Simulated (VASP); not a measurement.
Write the native input for VASP 6.6.1 that does the following.

| Quantity | Value |
| --- | --- |
| Task | relaxation of cell and atoms |
| Functional | LDA |
| Potentials or basis | VASP PAW LDA potentials, release 64 (Cd) |
| Cutoff | 600 eV |
| k mesh | 9 × 9 × 9 |
| Occupations | fermi-dirac, width 0.1 eV |
| Spin | no spin polarisation |
| Dipole correction | no |
| Further INCAR settings | ALGO = Normal; EDIFF = 1e-06; IBRION = 2; EDIFFG = -0.01; NSW = 80; ISIF = 3 |

The structure of Cd lies in POSCAR:

```
Cd
1.0
    0.0000000000      3.0772608027      3.0772608027
    3.0772608027      0.0000000000      3.0772608027
    3.0772608027      3.0772608027      0.0000000000
Cd
2
Direct
    0.1250000000      0.1250000000      0.1250000000
    0.8750000000      0.8750000000      0.8750000000
```

This isn't the form of Cd at room conditions, which is hcp.

These files were run (other wordings do the same):

INCAR

```
PREC = Accurate
ENCUT = 600
EDIFF = 1E-6
ISMEAR = -1
SIGMA = 0.1
LREAL = False
LASPH = True
NELM = 60
ALGO = Normal
ISIF = 3
LWAVE = False
LCHARG = False
GGA = CA
IBRION = 2
NSW = 80
EDIFFG = -0.01
```

KPOINTS

```
regular mesh
0
Gamma
  9 9 9
```

Potentials or basis: VASP PAW LDA potentials, release 64 (Cd).

Run with:

```sh
$ cat potpaw_LDA.64/Cd/POTCAR > POTCAR
$ mpirun -np 1 vasp_std > vasp.out
```

It gave:

The relaxed volume is 31.74 Å³/atom, the relaxed cell is a = 4.477 Å, b = 4.477 Å, c = 4.477 Å, α = 60.00°, β = 60.00°, γ = 60.00° and the space group after relaxing (to 0.1 Å) is Fd-3m (No. 227). The energy gained by relaxing is 23.8 meV/atom, the ionic steps are 3 and the pressure after relaxing is 0.0 GPa. The band gap on the k mesh is zero (bands 12 and 13 overlap by 5.55 eV).

Wall time 43 s on 1 thread of Intel Xeon 8481C (shared host), peak memory 0.19 GiB.
